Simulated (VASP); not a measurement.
## Mg33S31 (a cell with a defect): single point with PBEsol

System: Mg33S31 (a cell with a defect).

```
CELL_PARAMETERS angstrom
10.36396 0.00000 0.00000
0.00000 10.36396 0.00000
0.00000 0.00000 10.36396
ATOMIC_POSITIONS crystal
S 0.24959 0.99952 0.00034
S 0.24963 0.99977 0.50017
S 0.24976 0.49930 0.99848
S 0.74959 0.99953 0.00038
S 0.74979 0.99979 0.50043
S 0.74937 0.49968 0.00049
S 0.75135 0.49972 0.50035
S 0.99921 0.24933 0.99753
S 0.99577 0.24565 0.49750
S 0.00122 0.74811 0.00031
S 0.00716 0.74260 0.50035
S 0.49828 0.25111 0.00039
S 0.49225 0.25746 0.50036
S 0.49982 0.74991 0.00322
S 0.50397 0.75393 0.50313
S 0.99920 0.99683 0.25001
S 0.00114 0.99958 0.74878
S 0.99501 0.49674 0.24555
S 0.00677 0.49973 0.74321
S 0.49806 0.99954 0.25205
S 0.50000 0.00244 0.75058
S 0.49150 0.49959 0.25842
S 0.50418 0.50236 0.75478
S 0.24683 0.24490 0.24559
S 0.24971 0.25657 0.74284
S 0.24947 0.74150 0.25804
S 0.25252 0.75422 0.75488
S 0.74685 0.24926 0.25016
S 0.74972 0.25118 0.74874
S 0.74958 0.74803 0.25200
S 0.75231 0.74989 0.75067
Mg 0.25339 0.50006 0.49597
Mg 0.99909 0.99878 0.99910
Mg 0.99702 0.99642 0.49915
Mg 0.99662 0.49886 0.99609
Mg 0.98229 0.49227 0.49231
Mg 0.50051 0.00094 0.00169
Mg 0.50287 0.00328 0.50167
Mg 0.50220 0.50080 0.00431
Mg 0.52145 0.50777 0.50958
Mg 0.24900 0.24659 0.99630
Mg 0.24193 0.23026 0.49226
Mg 0.25051 0.75248 0.00399
Mg 0.25729 0.76941 0.50934
Mg 0.74923 0.24885 0.99970
Mg 0.74671 0.24703 0.49959
Mg 0.75049 0.75041 0.00125
Mg 0.75327 0.75270 0.50141
Mg 0.24861 0.99520 0.24758
Mg 0.25098 0.00337 0.75339
Mg 0.24031 0.49060 0.22834
Mg 0.25737 0.50778 0.76729
Mg 0.74898 0.99886 0.24981
Mg 0.75094 0.00060 0.75118
Mg 0.74550 0.49871 0.24754
Mg 0.75343 0.50038 0.75355
Mg 0.99696 0.24654 0.24733
Mg 0.99998 0.24950 0.74784
Mg 0.99923 0.74704 0.24988
Mg 0.00191 0.74975 0.75024
Mg 0.49754 0.24949 0.25026
Mg 0.50009 0.25199 0.75076
Mg 0.49967 0.74985 0.25265
Mg 0.50282 0.75277 0.75343
```

| Quantity | Value |
| --- | --- |
| Program | VASP 6.6.1 |
| Task | single point |
| Functional | PBEsol |
| Potentials or basis | VASP PAW PBE potentials, release 64 (S, Mg) |
| Cutoff | 400 eV |
| k mesh | 1 × 1 × 1, shifted |
| Occupations | fermi-dirac, width 0.05 eV |
| Spin | collinear spin |

The largest force is 0.028 eV/Å, the net moment is 0.99 μB per cell and the site moments are S +0.00, +0.01, -0.00 (each value once); Mg +0.06, +0.00, +0.01 (each value once) μB. The valence electrons inside the program's atomic spheres are S 3.79, 3.82, 3.77, 3.76 (each value once); Mg 0.45, 0.31, 0.34 (each value once).

Forces on the atoms (eV/Å):
```
S    0.008 -0.004  0.010
S    0.014 -0.002  0.000
S    0.000  0.012  0.002
S    0.006  0.003  0.003
S    0.003  0.005  0.001
S   -0.003 -0.002  0.008
S   -0.011  0.001 -0.005
S    0.017  0.002  0.000
S    0.008  0.003  0.003
S   -0.006  0.006 -0.004
S   -0.020  0.016 -0.006
S    0.008  0.008  0.006
S    0.017 -0.010  0.003
S    0.001  0.007 -0.002
S   -0.008 -0.010 -0.001
S    0.010 -0.001 -0.006
S    0.009  0.004 -0.005
S    0.004  0.005  0.004
S   -0.017 -0.003  0.010
S    0.005  0.003  0.003
S    0.009 -0.003  0.012
S    0.002  0.000 -0.001
S   -0.005  0.000  0.000
S    0.014  0.004  0.011
S    0.009 -0.007  0.016
S    0.000  0.003 -0.009
S   -0.006 -0.008 -0.008
S    0.009  0.008  0.004
S    0.008 -0.005  0.008
S   -0.006  0.005 -0.006
S    0.002  0.001  0.000
Mg   0.016  0.004 -0.010
Mg  -0.005 -0.007  0.004
Mg  -0.002 -0.006  0.007
Mg   0.002 -0.009  0.007
Mg   0.019 -0.016  0.008
Mg  -0.007 -0.008 -0.004
Mg  -0.011  0.005 -0.012
Mg   0.003 -0.006 -0.014
Mg   0.007  0.009  0.003
Mg  -0.014 -0.003 -0.001
Mg  -0.021  0.003  0.006
Mg   0.006 -0.008 -0.005
Mg   0.005 -0.001  0.003
Mg  -0.022  0.005 -0.017
Mg  -0.010 -0.004 -0.007
Mg   0.007 -0.004  0.011
Mg   0.013  0.000 -0.002
Mg  -0.003  0.017 -0.008
Mg  -0.011 -0.003 -0.009
Mg   0.000  0.003 -0.011
Mg   0.000 -0.003 -0.012
Mg  -0.019 -0.016 -0.003
Mg  -0.004  0.006 -0.003
Mg   0.012 -0.004  0.001
Mg   0.007  0.007 -0.007
Mg  -0.009  0.002 -0.002
Mg  -0.014  0.002 -0.003
Mg   0.005 -0.003  0.011
Mg   0.006  0.002  0.009
Mg  -0.014 -0.006  0.000
Mg  -0.008  0.008 -0.007
Mg   0.001 -0.003  0.014
Mg  -0.011 -0.005  0.001
```

Levels at points of the mesh, in eV from the Fermi level:
Spin up:
| k point | band 123 | band 124 | band 125 | band 126 | band 127 | band 128 | band 129 | band 130 |
| --- | --- | --- | --- | --- | --- | --- | --- | --- |
| (0.25, 0.25, 0.25) | -2.60 | -2.60 | -2.17 | -0.26 | 0.51 | 0.52 | 0.91 | 0.91 |
Spin down:
| k point | band 121 | band 122 | band 123 | band 124 | band 125 | band 126 | band 127 | band 128 | band 129 | band 130 |
| --- | --- | --- | --- | --- | --- | --- | --- | --- | --- | --- |
| (0.25, 0.25, 0.25) | -2.82 | -2.76 | -2.59 | -2.59 | -1.95 | 0.26 | 0.68 | 0.69 | 0.96 | 0.96 |

Wall time 8 min on 1 thread of Intel(R) Xeon(R) Platinum 8488C (Sapphire Rapids), on a shared host, peak memory 1 GiB.

Caveat: the cell carries a net charge on a neutralising background, which shifts energy and pressure; the cell is charged against a uniform background, so pressure and absolute levels hang on convention; the PAW data sets were made with another functional, which shifts forces and pressure a little.
